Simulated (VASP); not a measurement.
# Ge (P6_3/mmc) in VASP: single point with PBEsol

Aim: the single point of Ge with PBEsol.

Everything below comes from runs of VASP 6.6.1. Logs are shortened: lines on timing, memory, paths and dates and some standing lists are left out, and cuts for length are marked.

### Step 1. The cell of the first run

It takes space group P6_3/mmc (No. 194, hexagonal). The conventional cell has a = 3.990 Å, b = 3.990 Å, c = 6.580 Å, α = 90.00°, β = 90.00°, γ = 120.00°. Ge (site symmetry 3m) has 4 Ge at 2.45 to 2.46 Å within 3.2 Å.

This isn't the form of Ge at room conditions, which is diamond.

### Step 2. Single point, PBEsol

File INCAR:

```
  PREC = Accurate
  ENCUT = 500
  EDIFF = 1E-6
  ISMEAR = 0
  SIGMA = 0.1
  LREAL = False
  LASPH = True
  NELM = 120
  ALGO = Normal
  ISIF = 2
  LWAVE = False
  LCHARG = False
  GGA = PS
  NBANDS = 36
  GGA_COMPAT = False
```

File KPOINTS:

```
Automatic mesh
0
Gamma
  12 12 6
```

File POSCAR:

```
Ge
1.0
    3.9900000000      0.0000000000      0.0000000000
   -1.9950000000      3.4554413611      0.0000000000
    0.0000000000      0.0000000000      6.5800000000
Ge
4
Direct
    0.3333333333      0.6666666667     -0.0001533296
    0.6666666667      0.3333333333      0.4998466704
    0.3333333333      0.6666666667      0.3741533296
    0.6666666667      0.3333333333      0.8741533296
```

Potentials or basis: VASP PAW PBE potentials, release 64 (Ge_d).

Started as:

```
> cat potpaw_PBE.64/Ge_d/POTCAR > POTCAR
> mpirun -np 1 vasp_std > vasp.out
```

OUTCAR:

```text
PREC = Accurate
   ENCUT = 500
   EDIFF = 1E-6
   ISMEAR = 0
   LREAL = False
   LASPH = True
   NELM = 120
   ISIF = 2
   GGA = PS

 ion  position               nearest neighbor table
   1  0.333  0.667  1.000-   4 2.45   4 2.45   4 2.45   3 2.46
   2  0.667  0.333  0.500-   3 2.45   3 2.45   3 2.45   4 2.46
   3  0.333  0.667  0.374-   2 2.45   2 2.45   2 2.45   1 2.46
   4  0.667  0.333  0.874-   1 2.45   1 2.45   1 2.45   2 2.46

  LATTYP: Found a hexagonal cell.
 ALAT       =     3.9900000000
 C/A-ratio  =     1.6491228070

  Lattice vectors:

 A1 = (   3.9900000000,   0.0000000000,   0.0000000000)
 A2 = (  -1.9950000000,   3.4554413611,   0.0000000000)
 A3 = (   0.0000000000,   0.0000000000,   6.5800000000)

Analysis of symmetry for initial positions (statically):
=====================================================================
 Subroutine PRICEL returns:
 Original cell was already a primitive cell.

 Routine SETGRP: Setting up the symmetry group for a
 hexagonal supercell.

 Subroutine GETGRP returns: Found 24 space group operations
 (whereof  6 operations were pure point group operations)
 out of a pool of 24 trial point group operations.

The static configuration has the point symmetry C_3v.
 The point group associated with its full space group is D_6h.

Analysis of symmetry for dynamics (positions and initial velocities):
=====================================================================
 Subroutine PRICEL returns:
 Original cell was already a primitive cell.

 Routine SETGRP: Setting up the symmetry group for a
 hexagonal supercell.

 Subroutine GETGRP returns: Found 24 space group operations
 (whereof  6 operations were pure point group operations)
 out of a pool of 24 trial point group operations.

The dynamic configuration has the point symmetry C_3v.
 The point group associated with its full space group is D_6h.

 Subroutine INISYM returns: Found 24 space group operations
 (whereof  6 operations are pure point group operations),
 and found     1 'primitive' translations

----------------------------------------------------------------------------------------

                                     Primitive cell

  volume of cell :      90.7198

  direct lattice vectors                    reciprocal lattice vectors
     3.990000000  0.000000000  0.000000000     0.250626566  0.144699316  0.000000000
    -1.995000000  3.455441361  0.000000000     0.000000000  0.289398631  0.000000000
     0.000000000  0.000000000  6.580000000     0.000000000  0.000000000  0.151975684

  length of vectors
     3.990000000  3.990000000  6.580000000     0.289398631  0.289398631  0.151975684

  position of ions in fractional coordinates (direct lattice)
     0.333333333  0.666666667  0.999846670
     0.666666667  0.333333333  0.499846670
     0.333333333  0.666666667  0.374153330
     0.666666667  0.333333333  0.874153330

  ion indices of the primitive-cell ions
   primitive index   ion index
                 1           1
                 2           2
                 3           3
                 4           4

----------------------------------------------------------------------------------------

 KPOINTS: Automatic mesh

Automatic generation of k-mesh.
 Grid dimensions read from file:
 generate k-points for:   12   12    6

 Generating k-lattice:

  Cartesian coordinates                     Fractional coordinates (reciprocal lattice)
     0.020885547  0.012058276  0.000000000     0.083333333  0.000000000  0.000000000
     0.000000000  0.024116553  0.000000000     0.000000000  0.083333333  0.000000000
     0.000000000  0.000000000  0.025329281     0.000000000  0.000000000  0.166666667

  Length of vectors
     0.024116553  0.024116553  0.025329281

  Shift w.r.t. Gamma in fractional coordinates (k-lattice)
     0.000000000  0.000000000  0.000000000

 Subroutine IBZKPT returns following result:
 ===========================================

 Found     76 irreducible k-points:

 Following reciprocal coordinates:
            Coordinates               Weight
  0.000000  0.000000  0.000000      1.000000
  0.083333  0.000000  0.000000      6.000000
  0.166667 -0.000000  0.000000      6.000000
  0.250000 -0.000000  0.000000      6.000000
  0.333333 -0.000000  0.000000      6.000000
  0.416667  0.000000  0.000000      6.000000
[... 16 lines left out ...]
  0.250000 -0.000000  0.166667     12.000000
  0.333333 -0.000000  0.166667     12.000000
 [... further k-points ...]
   k-points           NKPTS =     76   k-points in BZ     NKDIM =     76   number of bands    NBANDS=     36
   number of dos      NEDOS =    301   number of ions     NIONS =      4
   total plane-waves  NPLWV =  43200
   dimension x,y,z NGX =    30 NGY =   30 NGZ =   48
   dimension x,y,z NGXF=    60 NGYF=   60 NGZF=   96
   ions per type =               4
   NGX,Y,Z   is equivalent  to a cutoff of  12.50, 12.50, 12.13 a.u.
   NGXF,Y,Z  is equivalent  to a cutoff of  25.00, 25.00, 24.25 a.u.
 SYSTEM =  unknown system
   PREC   = accura    normal or accurate (medium, high low for compatibility)
   ISTART =      0    job   : 0-new  1-cont  2-samecut
   ICHARG =      2    charge: 1-file 2-atom 10-const
   ISPIN  =      1    spin polarized calculation?
   LNONCOLLINEAR =      F non collinear calculations
   LSORBIT =      F    spin-orbit coupling
   LASPH  =      T    aspherical Exc in radial PAW
   ENCUT  =  500.0 eV  36.75 Ry    6.06 a.u.   7.27  7.27 12.00*2*pi/ulx,y,z
   NELM   =    120;   NELMIN=  2; NELMDL= -5     # of ELM steps
   EDIFF  = 0.1E-05   stopping-criterion for ELM
   LREAL  =      F    real-space projection
   EDIFFG = 0.1E-04   stopping-criterion for IOM
   NSW    =      0    number of steps for IOM
   IBRION =     -1    ionic relax: 0-MD 1-quasi-New 2-CG
   NFREE  =      0    steps in history (QN), initial steepest desc. (CG)
   ISIF   =      2    stress and relaxation
   ISYM   =      2    0-nonsym 1-usesym 2-fastsym
   POTIM  = 0.5000    time-step for ionic-motion
   TEBEG  =    0.0;   TEEND  =   0.0 temperature during run
   PSTRESS=    0.0 pullay stress
   NELECT =      56.0000    total number of electrons
   NUPDOWN=      -1.0000    fix difference up-down
   EMIN   =  10.00;   EMAX   =-10.00  energy-range for DOS
   EFERMI =   0.00;   METHOD = LEGACY
   ISMEAR =     0;   SIGMA  =   0.10  broadening in eV -4-tet -1-fermi 0-gaus
   EFERMI_NEDOS =   21; number of points for ismear=-14 and -15
   IALGO  =     38    algorithm
   IMIX   =      4    mixing-type and parameters
     AMIX     =   0.40;   BMIX     =  1.00
     AMIX_MAG =   1.60;   BMIX_MAG =  1.00
  volume/ion in A,a.u.               =      22.68       153.05
  Fermi-wavevector in a.u.,A,eV,Ry     =   1.393916  2.634120 26.436161  1.943003
  Thomas-Fermi vector in A             =   2.517516
   LORBIT       =      0    0 simple, 1 ext, 2 COOP (PROOUT), +10 PAW based schemes
   GGA     = PS    functional components
   LHFCALC =     F    Hartree Fock is set to
   AEXX    =    0.0000 exact exchange contribution
   IVDW    =     0    specifies the selected vdW correction
   LEPSILON=     F    determine dielectric tensor
   LRPA    =     F    only Hartree local field effects (RPA)
 non-spin polarized calculation
 Gauss-broadening in eV      SIGMA  =   0.10
  energy-cutoff  :      500.00
  volume of cell :       90.72
 maximum number of plane-waves:      2364
 NGX is ok and might be reduce to    30

 number of electron      56.0000064 magnetization

 Free energy of the ion-electron system (eV)
  ---------------------------------------------------
  ext. energy  EPLUGINS =         0.00000000
  ---------------------------------------------------
  free energy    TOTEN  =       -19.68357700 eV

  energy without entropy =      -19.68299239  energy(sigma->0) =      -19.68328469

 E-fermi :   4.9232     XC(G=0): -10.1148

 val. band max:        4.9202918709   @ k =   0.0000   0.0000   0.0000
 cond. band min:       5.0164011628   @ k =   0.0000   0.0000   0.0000
 fundamental gap:      0.0961092919
 Fermi energy:         4.9231813587

 k-point     1 :       0.0000    0.0000    0.0000
  band No.  band energies     occupation
      1     -19.9569      2.00000
      2     -19.9569      2.00000
      3     -19.9186      2.00000
      4     -19.9178      2.00000
      5     -19.9178      2.00000
      6     -19.9049      2.00000
[... 28 lines left out ...]
     35       9.4464      0.00000
     36      10.8481      0.00000

 k-point     2 :       0.0833    0.0000    0.0000
  band No.  band energies     occupation
      1     -19.9617      2.00000
      2     -19.9584      2.00000
      3     -19.9233      2.00000
      4     -19.9203      2.00000
      5     -19.9178      2.00000
      6     -19.8989      2.00000
[... 28 lines left out ...]
     35       9.7591      0.00000
     36      11.2897      0.00000

 k-point     3 :       0.1667   -0.0000    0.0000
  band No.  band energies     occupation
      1     -19.9701      2.00000
      2     -19.9616      2.00000
      3     -19.9322      2.00000
      4     -19.9261      2.00000
      5     -19.9169      2.00000
      6     -19.8898      2.00000
[... 28 lines left out ...]
     35      10.5729      0.00000
     36      10.6028      0.00000
[... 742 lines left out ...]
 k-point    23 :       0.2500   -0.0000    0.1667
  band No.  band energies     occupation
      1     -19.9725      2.00000
      2     -19.9626      2.00000
      3     -19.9393      2.00000
      4     -19.9348      2.00000
      5     -19.9166      2.00000
      6     -19.8835      2.00000
[... 28 lines left out ...]
     35      11.1056      0.00000
     36      11.4267      0.00000

 k-point    24 :       0.3333   -0.0000    0.1667
  band No.  band energies     occupation
      1     -19.9735      2.00000
      2     -19.9643      2.00000
      3     -19.9476      2.00000
      4     -19.9388      2.00000
      5     -19.9093      2.00000
      6     -19.8784      2.00000
[... 28 lines left out ...]
     35      11.8614      0.00000
     36      12.5461      0.00000

 [... further k-points ...]

------------------------ aborting loop because EDIFF is reached ----------------------------------------

  FORCE on cell =-STRESS in cart. coord.  units (eV):
  Direction    XX          YY          ZZ          XY          YZ          ZX
  --------------------------------------------------------------------------------------
  -------------------------------------------------------------------------------------
  Total        0.1219085      0.1219085      0.1567809      0.0000000     -0.0000000     -0.0000000
  in kB        2.1529918      2.1529918      2.7688630      0.0000000     -0.0000000     -0.0000000
  external PRESSURE =       2.3582822 kB  Pullay stress =       0.0000000 kB

 VOLUME and BASIS-vectors are now :
 -----------------------------------------------------------------------------
  energy-cutoff  :      500.00
  volume of cell :       90.72
      direct lattice vectors                 reciprocal lattice vectors
     3.990000000  0.000000000  0.000000000     0.250626566  0.144699316  0.000000000
    -1.995000000  3.455441361  0.000000000     0.000000000  0.289398631  0.000000000
     0.000000000  0.000000000  6.580000000     0.000000000  0.000000000  0.151975684

 POSITION                                       TOTAL-FORCE (eV/Angst)
 -----------------------------------------------------------------------------------
     -0.00000      2.30363      6.57899         0.000000     -0.000000     -0.001786
      1.99500      1.15181      3.28899        -0.000000      0.000000     -0.001786
     -0.00000      2.30363      2.46193         0.000000      0.000000      0.001786
      1.99500      1.15181      5.75193        -0.000000      0.000000      0.001786
 -----------------------------------------------------------------------------------
    total drift:                               -0.000000     -0.000000      0.000529

  FREE ENERGIE OF THE ION-ELECTRON SYSTEM (eV)
  ---------------------------------------------------
  free  energy   TOTEN  =       -19.6835769964 eV

  energy  without entropy=      -19.6829923858  energy(sigma->0) =      -19.68328469
```

Wall time 3 min (1 thread of Intel Xeon 8481C, shared host); peak memory 0.3 GiB.

What came out:

```yaml
Free_energy: -19.6836 eV
Pressure: 0.2 GPa
Band_gap_on_the_k_mesh: zero (bands 28 and 29 overlap by 0.07 eV)
```

Caveat: semilocal functionals underestimate gaps, and a narrow one can read as zero; the PAW data sets were made with another functional, which shifts forces and pressure a little.

The gap in the log of VASP goes by the Fermi energy; the results here count the filled bands.